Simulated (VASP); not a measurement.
## CoSi: single point with PBE

Crystal: CoSi.

```
Co Si
1.0
     2.78133    0.00000    0.00000
     0.00000    2.78133    0.00000
     0.00000    0.00000    5.56267
Co Si
2 2
Cartesian
  0.0000 0.0000 0.0000
  0.0000 0.0000 2.7813
  1.3907 1.3907 1.3907
  1.3907 1.3907 4.1720
```

| Property | Result |
| --- | --- |
| Program | VASP 6.6.1 |
| Task | single point |
| Functional | PBE |
| Potentials or basis | VASP PAW PBE potentials, release 64 (Co, Si) |
| Cutoff | 520 eV |
| k mesh | 13 × 13 × 7 |
| Occupations | fermi-dirac, width 0.03 eV |
| Spin | non-collinear spin, typed start |
| Starting moments | [[0.0, 0.0, 0.6], [0.0, 0.0, -0.6], [0.0, 0.0, 0.0], [0.0, 0.0, 0.0]] μB |
| Dipole correction | no |
| Further INCAR settings | ALGO = Normal; EDIFF = 1e-06; NBANDS = 40 |

- Pressure: -0.7 GPa
- Band gap on the k mesh: zero (bands 26 and 27 overlap by 1.27 eV)
- Net moment: 0.00 μB per cell
- Valence electrons inside the program's atomic spheres: Co 8.62; Si 1.57

Stress tensor (GPa, compression positive):
```
-1.01  0.00  0.00
 0.00 -1.01  0.00
 0.00  0.00 -0.22
```

Levels at points of the mesh, in eV from the Fermi level:
```csv
k point,band 23,band 24,band 25,band 26,band 27,band 28,band 29,band 30
"(0.00, 0.00, 0.00)",-1.04,-1.04,-0.15,-0.15,3.09,3.09,3.09,3.09
```

Moments on the atoms (μB; x, y, z):
```
Co   0.00  0.00  0.19
Co   0.00  0.00 -0.19
Si   0.00  0.00  0.00
Si   0.00  0.00  0.00
```

It took 5.6 min on 4 MPI ranks on Oxide Virtual Turin-like Processor (shared host), peak memory 0.43 GiB a rank.
